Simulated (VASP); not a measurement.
# Si16C16Cl (a cell with a defect) in VASP: a series of runs

Runs on Si16C16Cl (a cell with a defect). Level: PBE. Tasks: single point.

Everything below comes from runs of VASP 6.6.1. Logs are shortened: lines on timing, memory, paths and dates and some standing lists are left out, and cuts for length are marked.

### Step 1. The cell of the first run

The cell holds a defect, 33 atoms: a = 6.188 Å, b = 6.188 Å, c = 10.129 Å, α = 90.00°, β = 90.00°, γ = 120.00°.

### Step 2. Single point, PBE

Contents of INCAR:

```
SYSTEM = Si16C16Cl
ALGO = Normal
EDIFF = 1E-6
ENCUT = 520
GGA = PE
GGA_COMPAT = .False.
ISIF = 2
ISMEAR = -1
LASPH = .True.
LCHARG = .False.
LREAL = Auto
LWAVE = .False.
NBANDS = 90
NELECT = 136.0
NELM = 120
PREC = Accurate
SIGMA = 0.01
```

Contents of KPOINTS:

```
k-points
0
Gamma
  1 1 1
  0 0 0
```

Contents of POSCAR:

```
Si16C16Cl
1.0
    6.1879230300      0.0000000600      0.0000000000
   -3.0939615600      5.3588985100      0.0000000000
    0.0000000000      0.0000000000     10.1287833600
Si C Cl
16 16 1
Direct
    0.3340540348      0.1672017073      0.9459168648
    0.1671029391      0.3336767783      0.4379183405
    0.0071637102      0.0035897302      0.6876590951
    0.0030383335      0.0015342705      0.1938245622
    0.3272651506      0.6637934967      0.9449339234
    0.1670569945      0.8333861859      0.4379880428
    0.0001597092      0.4997903944      0.6689938721
    0.0004924005      0.5002166014      0.1962356119
    0.8370563677      0.1732527586      0.9448040954
    0.6672464634      0.3336747200      0.4379130091
    0.4971339769      0.0035591214      0.6876804205
    0.4993218206      0.0015669209      0.1938569451
    0.8373188758      0.6638181229      0.9449058845
    0.6671952479      0.8336528396      0.4413455043
    0.4972079846      0.4938544675      0.6876233554
    0.4992980062      0.4978396148      0.1939039399
    0.3339868776      0.1672244731      0.7574427972
    0.1676736839      0.3330693773      0.2522530011
    0.0033175469      0.0017109859      0.5000079299
    0.0063567039      0.0032032701      0.0091175807
    0.3110137433      0.6556804490      0.7359144465
    0.1676905442      0.8345498579      0.2522641574
    0.0003595823      0.5000721687      0.4845939365
    0.0004750720      0.5001509163      0.0075872884
    0.8447824916      0.1888630560      0.7364899352
    0.6661471141      0.3331218079      0.2522649472
    0.4991040249      0.0016798172      0.4999940092
    0.4977505426      0.0032027048      0.0091853085
    0.8452115134      0.6557520996      0.7359043762
    0.6672480272      0.8336940794      0.2527892945
    0.4991036514      0.4975714627      0.4999355619
    0.4978058932      0.4947804041      0.0093212577
   -0.3336952917     -0.1677773853      0.8265760756
```

Potentials or basis: VASP PAW PBE potentials, release 64 (Si, C, Cl).

Started as:

```bash
cat potpaw_PBE.64/Si/POTCAR potpaw_PBE.64/C/POTCAR potpaw_PBE.64/Cl/POTCAR > POTCAR
mpirun -np 1 vasp_gam > vasp.out
```

OUTCAR:

```text
SYSTEM = Si16C16Cl
   EDIFF = 1E-6
   ENCUT = 520
   GGA = PE
   ISIF = 2
   ISMEAR = -1
   LASPH = .True.
   LREAL = Auto
   NELECT = 136.0
   NELM = 120
   PREC = Accurate

 ion  position               nearest neighbor table
   1  0.334  0.167  0.946-  20 1.87  32 1.87  28 1.87  17 1.91  16 3.07  12 3.07   4 3.07  13 3.09
                             9 3.09   5 3.09   5 3.09   9 3.09  13 3.09  11 3.15  15 3.15   3 3.15
   2  0.167  0.334  0.438-  23 1.85  18 1.88  31 1.89  19 1.89   7 2.94   8 3.03  16 3.05   4 3.05
                            15 3.09   3 3.09   6 3.09  10 3.09  14 3.09  14 3.09  10 3.09   6 3.10
   3  0.007  0.004  0.688-  17 1.89  19 1.90  29 1.93  25 1.93  33 2.31  11 3.03  15 3.03   6 3.09
                             2 3.09  14 3.09   7 3.10   7 3.10   1 3.15
   4  0.003  0.002  0.194-  20 1.87  18 1.87  22 1.87  30 1.90   2 3.05   6 3.05  12 3.07  16 3.07
                             1 3.07  14 3.09   8 3.09   8 3.09  13 3.10   9 3.10  16 3.12  12 3.12
   5  0.327  0.664  0.945-  24 1.86  28 1.93  32 1.93  21 2.12  33 2.18  13 3.03   9 3.03   8 3.09
                             1 3.09   1 3.09  12 3.10  16 3.10
   6  0.167  0.833  0.438-  23 1.85  22 1.88  27 1.89  19 1.89   7 2.94   8 3.03   4 3.05  12 3.05
                             3 3.09  11 3.09   2 3.09  10 3.09  14 3.09  14 3.09  10 3.10   2 3.10
   7  0.000  0.500  0.669-  21 1.80  29 1.80  25 1.80  23 1.87  10 2.94   2 2.94   6 2.94  11 3.10
                             3 3.10  15 3.10  15 3.10   3 3.10  11 3.10
   8  0.000  0.500  0.196-  18 1.88  22 1.88  26 1.88  24 1.91   2 3.03  10 3.03   6 3.03   5 3.09
                            13 3.09   9 3.09  12 3.09   4 3.09  16 3.09  16 3.09   4 3.09  12 3.09
   9  0.837  0.173  0.945-  24 1.86  20 1.93  28 1.93  25 2.11  33 2.18   5 3.03  13 3.03   8 3.09
                             1 3.09   1 3.09   4 3.10  12 3.10
  10  0.667  0.334  0.438-  23 1.85  26 1.88  27 1.89  31 1.89   7 2.94   8 3.03  16 3.05  12 3.05
                            15 3.09  11 3.09   6 3.09   2 3.09  14 3.09  14 3.09   2 3.09   6 3.10
  11  0.497  0.004  0.688-  17 1.89  27 1.90  21 1.93  25 1.93  33 2.30   3 3.03  15 3.03   6 3.09
                            10 3.09  14 3.09   7 3.10   7 3.10   1 3.15
[... 11 lines left out ...]
  18  0.168  0.333  0.252-   4 1.87  16 1.87   8 1.88   2 1.88
  19  0.003  0.002  0.500-   2 1.89   6 1.89  14 1.90   3 1.90
  20  0.006  0.003  0.009-   1 1.87   4 1.87  13 1.93   9 1.93
  21  0.311  0.656  0.736-   7 1.80  11 1.93  15 1.93  33 2.11   5 2.12
  22  0.168  0.835  0.252-  12 1.87   4 1.87   8 1.88   6 1.88
  23  0.000  0.500  0.485-  10 1.85   2 1.85   6 1.85   7 1.87
  24  0.000  0.500  0.008-   5 1.86  13 1.86   9 1.86   8 1.91
  25  0.845  0.189  0.736-   7 1.80  11 1.93   3 1.93   9 2.11  33 2.12
  26  0.666  0.333  0.252-  16 1.87  12 1.87   8 1.88  10 1.88
  27  0.499  0.002  0.500-  10 1.89   6 1.89  14 1.90  11 1.90
  28  0.498  0.003  0.009-   1 1.87  12 1.87   9 1.93   5 1.93
  29  0.845  0.656  0.736-   7 1.80   3 1.93  15 1.93  33 2.11  13 2.12
  30  0.667  0.834  0.253-  12 1.90   4 1.90  16 1.90  14 1.91
  31  0.499  0.498  0.500-   2 1.89  10 1.89  14 1.90  15 1.90
  32  0.498  0.495  0.009-   1 1.87  16 1.87  13 1.93   5 1.93
  33  0.666  0.832  0.827-  21 2.11  29 2.11  25 2.12   5 2.18  13 2.18   9 2.18  15 2.30  11 2.30
                             3 2.31

  LATTYP: Found a hexagonal cell.
 ALAT       =     6.1879230300
 C/A-ratio  =     1.6368631786

  Lattice vectors:

 A1 = (   6.1879230300,   0.0000000600,   0.0000000000)
 A2 = (  -3.0939615600,   5.3588985100,   0.0000000000)
 A3 = (   0.0000000000,   0.0000000000,  10.1287833600)

Analysis of symmetry for initial positions (statically):
=====================================================================
 Subroutine PRICEL returns:
 Original cell was already a primitive cell.

 Routine SETGRP: Setting up the symmetry group for a
 hexagonal supercell.

 Subroutine GETGRP returns: Found  1 space group operations
 (whereof  1 operations were pure point group operations)
 out of a pool of 24 trial point group operations.

The static configuration has the point symmetry C_1 .

Analysis of symmetry for dynamics (positions and initial velocities):
=====================================================================
 Subroutine PRICEL returns:
 Original cell was already a primitive cell.

 Routine SETGRP: Setting up the symmetry group for a
 hexagonal supercell.

 Subroutine GETGRP returns: Found  1 space group operations
 (whereof  1 operations were pure point group operations)
 out of a pool of 24 trial point group operations.

The dynamic configuration has the point symmetry C_1 .

 Subroutine INISYM returns: Found  1 space group operations
 (whereof  1 operations are pure point group operations),
 and found     1 'primitive' translations

----------------------------------------------------------------------------------------

                                     Primitive cell

  volume of cell :     335.8750

  direct lattice vectors                    reciprocal lattice vectors
     6.187923030  0.000000060  0.000000000     0.161605112  0.093302757  0.000000000
    -3.093961560  5.358898510  0.000000000    -0.000000002  0.186605511  0.000000000
     0.000000000  0.000000000 10.128783360     0.000000000  0.000000000  0.098728541

  length of vectors
     6.187923030  6.187923026 10.128783360     0.186605511  0.186605511  0.098728541

  position of ions in fractional coordinates (direct lattice)
     0.334054035  0.167201707  0.945916865
     0.167102939  0.333676778  0.437918340
     0.007163710  0.003589730  0.687659095
     0.003038334  0.001534271  0.193824562
     0.327265151  0.663793497  0.944933923
     0.167056995  0.833386186  0.437988043
[... 25 lines left out ...]
     0.497805893  0.494780404  0.009321258
     0.666304708  0.832222615  0.826576076

  ion indices of the primitive-cell ions
   primitive index   ion index
                 1           1
                 2           2
                 3           3
                 4           4
                 5           5
                 6           6
[... 25 lines left out ...]
                32          32
                33          33

----------------------------------------------------------------------------------------

 KPOINTS: k-points

Automatic generation of k-mesh.
 Grid dimensions read from file:
 generate k-points for:    1    1    1

 Generating k-lattice:

  Cartesian coordinates                     Fractional coordinates (reciprocal lattice)
     0.161605112  0.093302757  0.000000000     1.000000000  0.000000000  0.000000000
    -0.000000002  0.186605511  0.000000000     0.000000000  1.000000000  0.000000000
     0.000000000  0.000000000  0.098728541     0.000000000  0.000000000  1.000000000

  Length of vectors
     0.186605511  0.186605511  0.098728541

  Shift w.r.t. Gamma in fractional coordinates (k-lattice)
     0.000000000  0.000000000  0.000000000

 Subroutine IBZKPT returns following result:
 ===========================================

 Found      1 irreducible k-points:

 Following reciprocal coordinates:
            Coordinates               Weight
  0.000000  0.000000  0.000000      1.000000
   k-points           NKPTS =      1   k-points in BZ     NKDIM =      1   number of bands    NBANDS=     90
   number of dos      NEDOS =    301   number of ions     NIONS =     33
   total plane-waves  NPLWV = 184320
   dimension x,y,z NGX =    48 NGY =   48 NGZ =   80
   dimension x,y,z NGXF=    96 NGYF=   96 NGZF=  160
   ions per type =              16  16   1
   NGX,Y,Z   is equivalent  to a cutoff of  12.90, 12.90, 13.13 a.u.
   NGXF,Y,Z  is equivalent  to a cutoff of  25.79, 25.79, 26.26 a.u.
 SYSTEM =  Si16C16Cl
   PREC   = accura    normal or accurate (medium, high low for compatibility)
   ISTART =      0    job   : 0-new  1-cont  2-samecut
   ICHARG =      2    charge: 1-file 2-atom 10-const
   ISPIN  =      1    spin polarized calculation?
   LNONCOLLINEAR =      F non collinear calculations
   LSORBIT =      F    spin-orbit coupling
   LASPH  =      T    aspherical Exc in radial PAW
   ENCUT  =  520.0 eV  38.22 Ry    6.18 a.u.  11.51 11.51 18.83*2*pi/ulx,y,z
   NELM   =    120;   NELMIN=  2; NELMDL= -5     # of ELM steps
   EDIFF  = 0.1E-05   stopping-criterion for ELM
   LREAL  =      T    real-space projection
   EDIFFG = 0.1E-04   stopping-criterion for IOM
   NSW    =      0    number of steps for IOM
   IBRION =     -1    ionic relax: 0-MD 1-quasi-New 2-CG
   NFREE  =      0    steps in history (QN), initial steepest desc. (CG)
   ISIF   =      2    stress and relaxation
   ISYM   =      2    0-nonsym 1-usesym 2-fastsym
   POTIM  = 0.5000    time-step for ionic-motion
   TEBEG  =    0.0;   TEEND  =   0.0 temperature during run
   PSTRESS=    0.0 pullay stress
   NELECT =     136.0000    total number of electrons
   NUPDOWN=      -1.0000    fix difference up-down
   EMIN   =  10.00;   EMAX   =-10.00  energy-range for DOS
   EFERMI =   0.00;   METHOD = LEGACY
   ISMEAR =    -1;   SIGMA  =   0.01  broadening in eV -4-tet -1-fermi 0-gaus
   EFERMI_NEDOS =   21; number of points for ismear=-14 and -15
   IALGO  =     38    algorithm
   IMIX   =      4    mixing-type and parameters
     AMIX     =   0.40;   BMIX     =  1.00
     AMIX_MAG =   1.60;   BMIX_MAG =  1.00
  volume/ion in A,a.u.               =      10.18        68.68
  Fermi-wavevector in a.u.,A,eV,Ry     =   1.211142  2.288727 19.957924  1.466866
  Thomas-Fermi vector in A             =   2.346667
   LORBIT       =      0    0 simple, 1 ext, 2 COOP (PROOUT), +10 PAW based schemes
   GGA     = PE    functional components
   LHFCALC =     F    Hartree Fock is set to
   AEXX    =    0.0000 exact exchange contribution
   IVDW    =     0    specifies the selected vdW correction
   LEPSILON=     F    determine dielectric tensor
   LRPA    =     F    only Hartree local field effects (RPA)
 non-spin polarized calculation
  energy-cutoff  :      520.00
  volume of cell :      335.88
 maximum number of plane-waves:      4519
 NGX is ok and might be reduce to    48

 number of electron     136.0000002 magnetization

 Free energy of the ion-electron system (eV)
  ---------------------------------------------------
  ext. energy  EPLUGINS =         0.00000000
  ---------------------------------------------------
  free energy    TOTEN  =      -203.41360989 eV

  energy without entropy =     -203.41360989  energy(sigma->0) =     -203.41360989

 E-fermi :   9.3456     XC(G=0): -11.4629

 val. band max:        9.0603882561   @ k =   0.0000   0.0000   0.0000
 cond. band min:      10.6770064612   @ k =   0.0000   0.0000   0.0000
 fundamental gap:      1.6166182051
 Fermi energy:         9.3455524719

 k-point     1 :       0.0000    0.0000    0.0000
  band No.  band energies     occupation
      1     -10.7516      2.00000
      2      -6.6446      2.00000
      3      -5.8419      2.00000
      4      -4.7153      2.00000
      5      -3.9693      2.00000
      6      -3.9671      2.00000
[... 72 lines left out ...]
     79      12.9000      0.00000
     80      13.1416      0.00000
 [bands above 80 left out]

------------------------ aborting loop because EDIFF is reached ----------------------------------------

  FORCE on cell =-STRESS in cart. coord.  units (eV):
  Direction    XX          YY          ZZ          XY          YZ          ZX
  --------------------------------------------------------------------------------------
  -------------------------------------------------------------------------------------
  Total       55.3693362     54.8681942     24.5503001      0.0407300      0.0565431      0.0026744
  in kB      264.1205417    261.7300147    117.1088368      0.1942885      0.2697195      0.0127574
  external PRESSURE =     214.3197977 kB  Pullay stress =       0.0000000 kB

 VOLUME and BASIS-vectors are now :
 -----------------------------------------------------------------------------
  energy-cutoff  :      520.00
  volume of cell :      335.88
      direct lattice vectors                 reciprocal lattice vectors
     6.187923030  0.000000060  0.000000000     0.161605112  0.093302757  0.000000000
    -3.093961560  5.358898510  0.000000000    -0.000000002  0.186605511  0.000000000
     0.000000000  0.000000000 10.128783360     0.000000000  0.000000000  0.098728541

 POSITION                                       TOTAL-FORCE (eV/Angst)
 -----------------------------------------------------------------------------------
      1.54979      0.89602      9.58099        -0.000932      0.001275      0.006713
      0.00164      1.78814      4.43558        -0.008112      0.002717     -0.003269
      0.03322      0.01924      6.96515        -0.001433     -0.001644     -0.000230
      0.01405      0.00822      1.96321         0.002998     -0.000383      0.003979
     -0.02866      3.55720      9.57103        -0.006081     -0.005681      0.004456
     -1.54473      4.46603      4.43629        -0.000692     -0.009217     -0.002247
[... 25 lines left out ...]
      1.54955      2.65148      0.09441        -0.003157      0.014018     -0.014297
      1.54818      4.45980      8.37221         0.002440      0.003553      0.074504
 -----------------------------------------------------------------------------------
    total drift:                               -0.014968     -0.003657      0.001382

  FREE ENERGIE OF THE ION-ELECTRON SYSTEM (eV)
  ---------------------------------------------------
  free  energy   TOTEN  =      -203.4136098941 eV

  energy  without entropy=     -203.4136098941  energy(sigma->0) =     -203.41360989
```

Wall time 1.8 min (1 thread of Intel Xeon 8481C, shared host); peak memory 0.4 GiB.

What came out:

- Free energy: -203.4136 eV
- Largest force: 0.075 eV/Å

Forces in eV/Å, atoms in the order of the input:
```
Si  -0.001  0.001  0.007
Si  -0.008  0.003 -0.003
Si  -0.001 -0.002  0.000
Si   0.003  0.000  0.004
Si  -0.006 -0.006  0.004
Si  -0.001 -0.009 -0.002
Si   0.004  0.001  0.007
Si   0.000  0.001 -0.004
Si   0.002  0.008  0.003
Si   0.007  0.003 -0.001
Si   0.002 -0.004 -0.005
Si  -0.003  0.000  0.004
Si   0.007 -0.003  0.003
Si   0.000  0.001  0.007
Si   0.001  0.005 -0.002
Si  -0.001 -0.003  0.004
C    0.002  0.002  0.014
C    0.003  0.001 -0.016
C    0.000 -0.001 -0.006
C   -0.013 -0.007 -0.010
C    0.006  0.001 -0.012
C   -0.003  0.004 -0.017
C   -0.002  0.002  0.015
C   -0.003  0.000  0.015
C    0.003  0.000 -0.012
C   -0.001 -0.004 -0.018
C    0.002 -0.001 -0.003
C    0.008 -0.009 -0.014
C   -0.004  0.000 -0.007
C   -0.003 -0.002 -0.010
C    0.000  0.001 -0.004
C   -0.003  0.014 -0.014
Cl   0.002  0.004  0.075
```

Caveat: the k points lie up to 1.17 Å⁻¹ apart, too coarse for converged energies, forces and pressures; the cell carries a net charge on a neutralising background, which shifts energy and pressure; the cell is charged against a uniform background, so pressure and absolute levels hang on convention.

### Step 3. Single point, PBE

Contents of INCAR:

```
PREC = Accurate
ENCUT = 520
EDIFF = 1E-6
ISMEAR = -1
SIGMA = 0.01
LREAL = Auto
LASPH = T
NELM = 120
ALGO = Normal
ISIF = 2
LWAVE = F
LCHARG = F
GGA = PE
NBANDS = 90
NELECT = 136.0
GGA_COMPAT = F
```

Contents of KPOINTS:

```
Automatic mesh
0
Gamma
  1 1 1
```

Contents of POSCAR:

```
Si16C16Cl
1.0
    6.1879230296      0.0000000560      0.0000000000
   -3.0939615633      5.3588985123      0.0000000000
    0.0000000000      0.0000000000     10.1287833600
Si C Cl
16 16 1
Direct
    0.3362757752      0.1629713646      0.9448894302
    0.1664106679      0.3328131266      0.4413161536
   -0.0035846671     -0.0071193233      0.6876331899
   -0.0015265310     -0.0029951689      0.1939124396
    0.3364118774      0.6726953451      0.9449270922
    0.1665495745      0.8328868905      0.4379218533
   -0.0035237690      0.5027093232      0.6876239253
   -0.0015207563      0.5007094276      0.1939384009
    0.8264462964      0.1627785950      0.9449493379
    0.6663194260      0.3326474998      0.4379327063
    0.4995247274     -0.0004534054      0.6690461354
    0.4996828162     -0.0005071012      0.1962621345
    0.8331579590      0.6661096938      0.9459173179
    0.6662874554      0.8329367610      0.4379690696
    0.5063557859      0.5028190030      0.6876476108
    0.5021959577      0.5007332594      0.1938999662
    0.3441330834      0.1551152011      0.7363114549
    0.1664078488      0.3328114740      0.2527977930
   -0.0016456744     -0.0032916381      0.4999379088
   -0.0031083247     -0.0062006728      0.0092279605
    0.3443530664      0.6886215733      0.7360768014
    0.1653344408      0.8322922766      0.2522506542
   -0.0016249485      0.5008474556      0.4999160179
   -0.0030619257      0.5022654220      0.0092954689
    0.8104588901      0.1547903719      0.7359647041
    0.6668764868      0.3338411561      0.2522522630
    0.4996536677     -0.0004870955      0.4846184270
    0.4996535381     -0.0004969078      0.0076403287
    0.8331839286      0.6661004662      0.7574801019
    0.6668633082      0.8323358899      0.2522637445
    0.5025294158      0.5008815052      0.4999544417
    0.5054459872      0.5023395200      0.0091963715
    0.1658464381      0.3329873331      0.8266554337
```

Potentials or basis: VASP PAW PBE potentials, release 64 (Si, C, Cl).

Started as:

```bash
cat potpaw_PBE.64/Si/POTCAR potpaw_PBE.64/C/POTCAR potpaw_PBE.64/Cl/POTCAR > POTCAR
mpirun -np 1 vasp_gam > vasp.out
```

Run time: 89 s. Hardware: 1 thread of Intel Xeon (Emerald Rapids), shared host; peak memory 0.4 GiB.

Results (log left out):

```
Free energy   : -203.4137 eV
Largest force : 0.069 eV/Å
```

Forces on the atoms (eV/Å):
```
Si   0.003 -0.001  0.004
Si   0.001 -0.002  0.011
Si  -0.002  0.002  0.001
Si   0.000 -0.004 -0.006
Si  -0.001  0.002  0.004
Si   0.003  0.002 -0.004
Si   0.004 -0.002  0.000
Si  -0.004  0.002 -0.007
Si  -0.002 -0.001  0.004
Si  -0.001 -0.003 -0.003
Si   0.001 -0.002 -0.001
Si   0.000 -0.001 -0.007
Si   0.000  0.000  0.015
Si  -0.003  0.002 -0.004
Si  -0.004 -0.001  0.001
Si   0.004  0.002 -0.007
C    0.000 -0.001 -0.013
C    0.000  0.004 -0.007
C    0.000 -0.002  0.004
C    0.000  0.008 -0.012
C    0.000 -0.002 -0.014
C    0.002  0.000 -0.008
C   -0.001  0.001  0.002
C    0.010 -0.004 -0.010
C    0.001  0.001 -0.012
C    0.001  0.000 -0.011
C    0.001  0.003  0.017
C    0.001  0.000  0.010
C   -0.002  0.000  0.004
C    0.000  0.000 -0.011
C   -0.001  0.000  0.003
C   -0.010 -0.003 -0.011
Cl   0.001  0.000  0.068
```

Levels at points of the mesh, in eV from the Fermi level:
| k point | band 64 | band 65 | band 66 | band 67 | band 68 | band 69 | band 70 | band 71 | band 72 | band 73 |
| --- | --- | --- | --- | --- | --- | --- | --- | --- | --- | --- |
| (0.00, 0.00, 0.00) | -0.88 | -0.88 | -0.58 | -0.30 | -0.29 | 1.33 | 1.36 | 1.36 | 1.68 | 1.69 |

Caveat: the k points lie up to 1.17 Å⁻¹ apart, too coarse for converged energies, forces and pressures; the cell carries a net charge on a neutralising background, which shifts energy and pressure; the cell is charged against a uniform background, so pressure and absolute levels hang on convention.

(Part 1 of 2 ends here.)
